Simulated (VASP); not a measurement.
# Sb (P6_3/mmc) in VASP: a series of runs, part 2 of 2

VASP 6.6.1.

**3. Single point, PBEsol**

This run uses another cell than the first one, of 34.25 Å³/atom.

Contents of INCAR:

```
SYSTEM = Sb
PREC = Accurate ; ENCUT = 500
EDIFF = 1E-6 ; ISMEAR = 0
SIGMA = 0.1 ; LREAL = .False.
LASPH = .True. ; NELM = 120
ALGO = Normal ; ISIF = 2
LWAVE = .False. ; LCHARG = .False.
GGA = PS ; NBANDS = 18
GGA_COMPAT = .False.
```

Contents of KPOINTS:

```
Automatic mesh
0
Gamma
  6 6 2
  0 0 0
```

Contents of POSCAR:

```
Sb
1.0
    4.9929089794      0.0000000000      0.0000000000
   -2.4964544896      4.3239860149      0.0000000000
    0.0000000000      0.0000000000      6.3466107769
Sb
4
Direct
    0.0000000000      0.0000000000      0.2500000000
    0.0000000000      0.0000000000      0.7500000000
    0.3333333333      0.6666666667      0.7500000000
    0.6666666667      0.3333333333      0.2500000000
```

Potentials or basis: VASP PAW PBE potentials, release 64 (Sb).

Started as:

```console
$ cat potpaw_PBE.64/Sb/POTCAR > POTCAR
$ mpirun -np 1 vasp_std > vasp.out
```

OUTCAR:

```text
SYSTEM = Sb
   PREC = Accurate
   ENCUT = 500
   EDIFF = 1E-6
   ISMEAR = 0
   LREAL = .False.
   LASPH = .True.
   NELM = 120
   ISIF = 2
   GGA = PS

 ion  position               nearest neighbor table
   1  0.000  0.000  0.250-   4 2.88   4 2.88   4 2.88   2 3.17   2 3.17
   2  0.000  0.000  0.750-   3 2.88   3 2.88   3 2.88   1 3.17   1 3.17
   3  0.333  0.667  0.750-   2 2.88   2 2.88   2 2.88
   4  0.667  0.333  0.250-   1 2.88   1 2.88   1 2.88

  LATTYP: Found a hexagonal cell.
 ALAT       =     4.9929089794
 C/A-ratio  =     1.2711248699

  Lattice vectors:

 A1 = (   4.9929089794,   0.0000000000,   0.0000000000)
 A2 = (  -2.4964544896,   4.3239860149,   0.0000000000)
 A3 = (   0.0000000000,   0.0000000000,   6.3466107769)

Analysis of symmetry for initial positions (statically):
=====================================================================
 Subroutine PRICEL returns:
 Original cell was already a primitive cell.

 Routine SETGRP: Setting up the symmetry group for a
 hexagonal supercell.

 Subroutine GETGRP returns: Found 24 space group operations
 (whereof 12 operations were pure point group operations)
 out of a pool of 24 trial point group operations.

The static configuration has the point symmetry D_3d.
 The point group associated with its full space group is D_6h.

Analysis of symmetry for dynamics (positions and initial velocities):
=====================================================================
 Subroutine PRICEL returns:
 Original cell was already a primitive cell.

 Routine SETGRP: Setting up the symmetry group for a
 hexagonal supercell.

 Subroutine GETGRP returns: Found 24 space group operations
 (whereof 12 operations were pure point group operations)
 out of a pool of 24 trial point group operations.

The dynamic configuration has the point symmetry D_3d.
 The point group associated with its full space group is D_6h.

 Subroutine INISYM returns: Found 24 space group operations
 (whereof 12 operations are pure point group operations),
 and found     1 'primitive' translations

----------------------------------------------------------------------------------------

                                     Primitive cell

  volume of cell :     137.0187

  direct lattice vectors                    reciprocal lattice vectors
     4.992908979  0.000000000  0.000000000     0.200284044  0.115634047  0.000000000
    -2.496454490  4.323986015  0.000000000     0.000000000  0.231268093  0.000000000
     0.000000000  0.000000000  6.346610777     0.000000000  0.000000000  0.157564413

  length of vectors
     4.992908979  4.992908979  6.346610777     0.231268093  0.231268093  0.157564413

  position of ions in fractional coordinates (direct lattice)
     0.000000000  0.000000000  0.250000000
     0.000000000  0.000000000  0.750000000
     0.333333333  0.666666667  0.750000000
     0.666666667  0.333333333  0.250000000

  ion indices of the primitive-cell ions
   primitive index   ion index
                 1           1
                 2           2
                 3           3
                 4           4

----------------------------------------------------------------------------------------

 KPOINTS: Automatic mesh

Automatic generation of k-mesh.
[... 28 lines left out ...]
  0.333333  0.166667  0.000000     12.000000
  0.333333  0.333333  0.000000      2.000000
  0.000000  0.000000  0.500000      1.000000
  0.166667 -0.000000  0.500000      6.000000
  0.333333 -0.000000  0.500000      6.000000
  0.500000  0.000000  0.500000      3.000000
  0.166667  0.166667  0.500000      6.000000
  0.333333  0.166667  0.500000     12.000000
  0.333333  0.333333  0.500000      2.000000
   k-points           NKPTS =     14   k-points in BZ     NKDIM =     14   number of bands    NBANDS=     18
   number of dos      NEDOS =    301   number of ions     NIONS =      4
   total plane-waves  NPLWV =  62208
   dimension x,y,z NGX =    36 NGY =   36 NGZ =   48
   dimension x,y,z NGXF=    72 NGYF=   72 NGZF=   96
   ions per type =               4
   NGX,Y,Z   is equivalent  to a cutoff of  11.99, 11.99, 12.57 a.u.
   NGXF,Y,Z  is equivalent  to a cutoff of  23.97, 23.97, 25.15 a.u.
 SYSTEM =  Sb
   PREC   = accura    normal or accurate (medium, high low for compatibility)
   ISTART =      0    job   : 0-new  1-cont  2-samecut
   ICHARG =      2    charge: 1-file 2-atom 10-const
   ISPIN  =      1    spin polarized calculation?
   LNONCOLLINEAR =      F non collinear calculations
   LSORBIT =      F    spin-orbit coupling
   LASPH  =      T    aspherical Exc in radial PAW
   ENCUT  =  500.0 eV  36.75 Ry    6.06 a.u.   9.10  9.10 11.57*2*pi/ulx,y,z
   NELM   =    120;   NELMIN=  2; NELMDL= -5     # of ELM steps
   EDIFF  = 0.1E-05   stopping-criterion for ELM
   LREAL  =      F    real-space projection
   EDIFFG = 0.1E-04   stopping-criterion for IOM
   NSW    =      0    number of steps for IOM
   IBRION =     -1    ionic relax: 0-MD 1-quasi-New 2-CG
   NFREE  =      0    steps in history (QN), initial steepest desc. (CG)
   ISIF   =      2    stress and relaxation
   ISYM   =      2    0-nonsym 1-usesym 2-fastsym
   POTIM  = 0.5000    time-step for ionic-motion
   TEBEG  =    0.0;   TEEND  =   0.0 temperature during run
   PSTRESS=    0.0 pullay stress
   NELECT =      20.0000    total number of electrons
   NUPDOWN=      -1.0000    fix difference up-down
   EMIN   =  10.00;   EMAX   =-10.00  energy-range for DOS
   EFERMI =   0.00;   METHOD = LEGACY
   ISMEAR =     0;   SIGMA  =   0.10  broadening in eV -4-tet -1-fermi 0-gaus
   EFERMI_NEDOS =   21; number of points for ismear=-14 and -15
   IALGO  =     38    algorithm
   IMIX   =      4    mixing-type and parameters
     AMIX     =   0.40;   BMIX     =  1.00
     AMIX_MAG =   1.60;   BMIX_MAG =  1.00
  volume/ion in A,a.u.               =      34.25       231.16
  Fermi-wavevector in a.u.,A,eV,Ry     =   0.861969  1.628885 10.108996  0.742990
  Thomas-Fermi vector in A             =   1.979701
   LORBIT       =      0    0 simple, 1 ext, 2 COOP (PROOUT), +10 PAW based schemes
   GGA     = PS    functional components
   LHFCALC =     F    Hartree Fock is set to
   AEXX    =    0.0000 exact exchange contribution
   IVDW    =     0    specifies the selected vdW correction
   LEPSILON=     F    determine dielectric tensor
   LRPA    =     F    only Hartree local field effects (RPA)
 non-spin polarized calculation
 Gauss-broadening in eV      SIGMA  =   0.10
  energy-cutoff  :      500.00
  volume of cell :      137.02
 maximum number of plane-waves:      3502
   NGX = 19   NGY = 19   NGZ = 23

 number of electron      20.0000001 magnetization

 Free energy of the ion-electron system (eV)
  ---------------------------------------------------
  ext. energy  EPLUGINS =         0.00000000
  ---------------------------------------------------
  free energy    TOTEN  =       -16.50128493 eV

  energy without entropy =      -16.48837079  energy(sigma->0) =      -16.49482786

 E-fermi :   5.4748     XC(G=0):  -9.0652

 val. band max:        5.4277898907   @ k =   0.1667  -0.0000   0.0000
 cond. band min:       5.4975860769   @ k =   0.3333   0.1667   0.0000
 fundamental gap:      0.0697961862
 Fermi energy:         5.4747776638

 k-point     1 :       0.0000    0.0000    0.0000
  band No.  band energies     occupation
      1      -6.5803      2.00000
      2      -4.9085      2.00000
      3      -0.7044      2.00000
      4       0.5462      2.00000
      5       0.6187      2.00000
      6       2.2529      2.00000
[... 271 lines left out ...]
      5       0.8865      2.00000
      6       0.8865      2.00000
[... 10 lines left out ...]
     17      10.6889      0.00000
     18      10.6889      0.00000

------------------------ aborting loop because EDIFF is reached ----------------------------------------

  FORCE on cell =-STRESS in cart. coord.  units (eV):
  Direction    XX          YY          ZZ          XY          YZ          ZX
  --------------------------------------------------------------------------------------
  -------------------------------------------------------------------------------------
  Total        0.2179623      0.2179623     -0.0325051      0.0000000     -0.0000000     -0.0000000
  in kB        2.5486616      2.5486616     -0.3800862      0.0000000     -0.0000000     -0.0000000
  external PRESSURE =       1.5724123 kB  Pullay stress =       0.0000000 kB

 VOLUME and BASIS-vectors are now :
 -----------------------------------------------------------------------------
  energy-cutoff  :      500.00
  volume of cell :      137.02
      direct lattice vectors                 reciprocal lattice vectors
     4.992908979  0.000000000  0.000000000     0.200284044  0.115634047  0.000000000
    -2.496454490  4.323986015  0.000000000     0.000000000  0.231268093  0.000000000
     0.000000000  0.000000000  6.346610777     0.000000000  0.000000000  0.157564413

 POSITION                                       TOTAL-FORCE (eV/Angst)
 -----------------------------------------------------------------------------------
      0.00000      0.00000      1.58665         0.000000     -0.000000     -0.000000
      0.00000      0.00000      4.75996        -0.000000      0.000000     -0.000000
     -0.00000      2.88266      4.75996        -0.000000      0.000000      0.000000
      2.49645      1.44133      1.58665         0.000000     -0.000000     -0.000000
 -----------------------------------------------------------------------------------
    total drift:                               -0.000000      0.000000     -0.000000

  FREE ENERGIE OF THE ION-ELECTRON SYSTEM (eV)
  ---------------------------------------------------
  free  energy   TOTEN  =       -16.5012849263 eV

  energy  without entropy=      -16.4883707908  energy(sigma->0) =      -16.49482786
```

stdout:

```text
POSCAR found type information on POSCAR Sb
 POSCAR found :  1 types and       4 ions
 scaLAPACK will be used
 -----------------------------------------------------------------------------
|                                                                             |
|                                                                             |
|     You enforced a specific xc type in the INCAR file but a different       |
|     I HOPE YOU KNOW WHAT YOU ARE DOING!                                     |
|                                                                             |
 -----------------------------------------------------------------------------

 LDA part: xc-table for (Slater+PW92), standard interpolation
 POSCAR, INCAR and KPOINTS ok, starting setup
 FFT: planning ... GRIDC
 FFT: planning ... GRID_SOFT
 FFT: planning ... GRID
 WAVECAR not read
 entering main loop
```

It took 34 s on 1 thread of AMD EPYC 7R13, shared host; peak memory 0.23 GiB.

Results:

- Free energy: -16.5013 eV
- Pressure: 0.2 GPa
- Band gap on the k mesh: zero (bands 10 and 11 overlap by 0.46 eV)

Levels at points of the mesh, in eV from the Fermi level:
| k point | band 7 | band 8 | band 9 | band 10 | band 11 | band 12 | band 13 | band 14 |
| --- | --- | --- | --- | --- | --- | --- | --- | --- |
| (0.00, 0.00, 0.00) | -3.22 | -2.41 | -2.41 | 0.44 | 0.89 | 1.04 | 1.04 | 1.84 |
| (0.50, 0.00, 0.00) | -2.76 | -1.70 | -1.64 | -1.10 | 0.18 | 3.63 | 3.71 | 4.01 |
| (0.00, 0.00, 0.50) | -2.79 | -2.79 | -2.02 | -2.02 | 1.04 | 1.04 | 1.04 | 1.04 |
| (0.50, 0.00, 0.50) | -2.26 | -2.26 | -0.75 | -0.75 | 0.94 | 0.94 | 3.71 | 3.71 |

Caveat: the k points lie up to 0.50 Å⁻¹ apart; the PAW data sets were made with another functional, which shifts forces and pressure a little; spin-orbit coupling is left out, which moves the levels of the heavy elements.

**4. Single point, PBEsol**

This run uses another cell than the first one, of 33.34 Å³/atom.

INCAR is that of step 3.

Contents of KPOINTS:

```
Automatic mesh
0
Gamma
  6 6 4
  0 0 0
```

Contents of POSCAR:

```
Sb
1.0
    5.0368862358      0.0000000000      0.0000000000
   -2.5184431179      4.3620714362      0.0000000000
    0.0000000000      0.0000000000      6.0695212282
Sb
4
Direct
    0.0000000000      0.0000000000      0.2500000000
    0.0000000000      0.0000000000      0.7500000000
    0.3333333333      0.6666666667      0.7500000000
    0.6666666667      0.3333333333      0.2500000000
```

Started as:

```console
$ cat potpaw_PBE.64/Sb/POTCAR > POTCAR
$ mpirun -np 1 vasp_std > vasp.out
```

It took 54 s on 1 thread of AMD EPYC 7R13, shared host; peak memory 0.25 GiB.

The run converged. Its results:

```yaml
Free_energy: -16.6295 eV
Pressure: 0.2 GPa
Band_gap_on_the_k_mesh: zero (bands 10 and 11 overlap by 0.56 eV)
```

Stress tensor (GPa, compression positive):
```
 0.27  0.00  0.00
 0.00  0.27  0.00
 0.00  0.00 -0.06
```

Levels at points of the mesh, in eV from the Fermi level:
```tsv
k point	band 8	band 9	band 10	band 11	band 12	band 13
(0.00, 0.00, 0.00)	-2.25	-2.25	0.25	1.11	1.11	1.29
(0.50, 0.00, 0.00)	-1.57	-1.56	-1.01	0.28	3.51	3.55
(0.00, 0.00, 0.50)	-2.71	-1.62	-1.62	1.03	1.03	1.03
(0.50, 0.00, 0.50)	-2.31	-0.42	-0.42	1.30	1.30	3.56
```

Caveat: the PAW data sets were made with another functional, which shifts forces and pressure a little; spin-orbit coupling is left out, which moves the levels of the heavy elements.

**5. Relaxation of cell and atoms, PBEsol**

Contents of INCAR:

```
PREC = Accurate
ENCUT = 500
EDIFF = 1E-7
ISMEAR = 0
SIGMA = 0.1
LREAL = F
LASPH = T
NELM = 120
ALGO = Normal
ISIF = 3
LWAVE = F
LCHARG = F
GGA = PS
IBRION = 2
NSW = 90
EDIFFG = -0.04
GGA_COMPAT = F
NELMIN = 4
```

Contents of KPOINTS:

```
regular mesh
0
Gamma
  6 6 2
```

Contents of POSCAR:

```
Sb
1.0
    3.7952721063      0.0000000000      0.0000000000
   -1.8976360531      3.2868020583      0.0000000000
    0.0000000000      0.0000000000     10.3367167122
Sb
4
Direct
    0.0000000000      0.0000000000      0.2500000000
    0.0000000000      0.0000000000      0.7500000000
    0.3333333333      0.6666666667      0.7500000000
    0.6666666667      0.3333333333      0.2500000000
```

Started as:

```console
$ cat potpaw_PBE.64/Sb/POTCAR > POTCAR
$ mpirun -np 1 vasp_std > vasp.out
```

Run time: 13 min. Hardware: 1 thread of AMD EPYC 7R13, shared host; peak memory 0.25 GiB.

Results (log left out):

```
Free energy                           : -16.4987 eV
Relaxed volume                        : 34.26 Å³/atom
Relaxed cell                          : a = 4.999 Å, b = 4.999 Å, c = 6.330 Å, α = 90.00°, β = 90.00°, γ = 120.00°
Space group after relaxing (to 0.1 Å) : P6_3/mmc (No. 194)
Energy gained by relaxing             : 4865.3 meV/atom
Ionic steps                           : 25
Pressure after relaxing               : 0.1 GPa
Band gap on the k mesh                : zero (bands 10 and 11 overlap by 0.45 eV)
```

Stress tensor (GPa, compression positive):
```
0.00 0.00 0.00
0.00 0.00 0.00
0.00 0.00 0.16
```

Step by step:
```tsv
step	energy change (eV)	largest force (eV/Å)	pressure (GPa)	volume (Å³)
1	0.0000	0.0000	74.07	128.94
2	-7.6341	0.0000	-2.12	554.27
3	-8.7242	0.0000	-2.67	499.98
4	-10.0980	0.0000	-3.34	446.75
5	-17.2734	0.0000	-4.01	264.23
6	-17.1674	0.0000	6.80	190.65
7	-18.0905	0.0000	-1.19	231.27
8	-18.1265	0.0000	-0.10	223.19
9	-18.1253	0.0000	-0.40	225.33
10	-18.1333	0.0000	-0.12	221.37
11	-18.1359	0.0000	0.13	217.98
12	-18.1406	0.0000	0.14	216.72
13	-18.1567	0.0000	0.14	212.96
14	-18.1991	0.0000	0.13	205.47
15	-18.3290	0.0000	0.05	190.60
16	-18.7985	0.0000	0.03	161.35
17	-17.3474	0.0000	18.75	104.72
18	-18.9950	0.0000	0.16	152.15
19	-19.3753	0.0000	3.30	128.22
20	-19.3674	0.0000	1.80	136.14
21	-19.3932	0.0000	2.30	132.64
22	-19.3949	0.0000	2.61	130.99
23	-19.4498	0.0000	-0.78	139.02
24	-19.4605	0.0000	0.12	136.62
25	-19.4611	0.0000	0.05	137.02
```

Final structure:
```
Sb
1.0
     4.99936    0.00000    0.00000
    -2.49968    4.32957    0.00000
     0.00000    0.00000    6.33039
Sb
4
Direct
  0.00000 0.00000 0.25000
  0.00000 0.00000 0.75000
  0.33333 0.66667 0.75000
  0.66667 0.33333 0.25000
```

Levels at points of the mesh, in eV from the Fermi level:
```csv
k point,band 7,band 8,band 9,band 10,band 11,band 12,band 13,band 14
"(0.00, 0.00, 0.00)",-3.22,-2.40,-2.40,0.43,0.92,1.04,1.04,1.85
"(0.50, 0.00, 0.00)",-2.73,-1.68,-1.63,-1.10,0.18,3.62,3.69,4.84
"(0.00, 0.00, 0.50)",-2.78,-2.78,-1.99,-1.99,1.04,1.04,1.04,1.04
"(0.50, 0.00, 0.50)",-2.26,-2.26,-0.73,-0.73,0.96,0.96,3.69,3.69
```

Caveat: a cell axis changed by over 15 % at a fixed basis, so the end point is rough; the PAW data sets were made with another functional, which shifts forces and pressure a little; spin-orbit coupling is left out, which moves the levels of the heavy elements.

**6. Overview**

```tsv
task	cell	k mesh	gap on the mesh (eV)	pressure (GPa)
single point	a = 3.795, b = 3.795, c = 10.337 Å, angles 90.0, 90.0, 120.0°, 4 atoms	6 × 6 × 2	none	74.1
single point	a = 4.993, b = 4.993, c = 6.347 Å, angles 90.0, 90.0, 120.0°, 4 atoms	6 × 6 × 2	none	0.2
single point	a = 5.037, b = 5.037, c = 6.070 Å, angles 90.0, 90.0, 120.0°, 4 atoms	6 × 6 × 4	none	0.2
relaxation of cell and atoms	relaxed from a = 3.795, b = 3.795, c = 10.337 Å, angles 90.0, 90.0, 120.0°, 4 atoms	6 × 6 × 2	none	0.1
```

Alike in all rows: level PBEsol; potentials or basis VASP PAW PBE potentials, release 64 (Sb); no spin polarisation; cutoff (eV) 500; smearing gaussian 0.1 eV.

Caveats: some runs use coarse meshes; the PAW data sets were made with another functional, which shifts forces and pressure a little; spin-orbit coupling is left out, which moves the levels of the heavy elements; the stress differs along the axes, from -1 to 112 GPa (at least some runs); a cell axis changed by over 15 % at a fixed basis, so the end point is rough (at least some runs).

Absolute energies hang on the potentials; compare differences alone.

The gap in the log of VASP goes by the Fermi energy; the results here count the filled bands.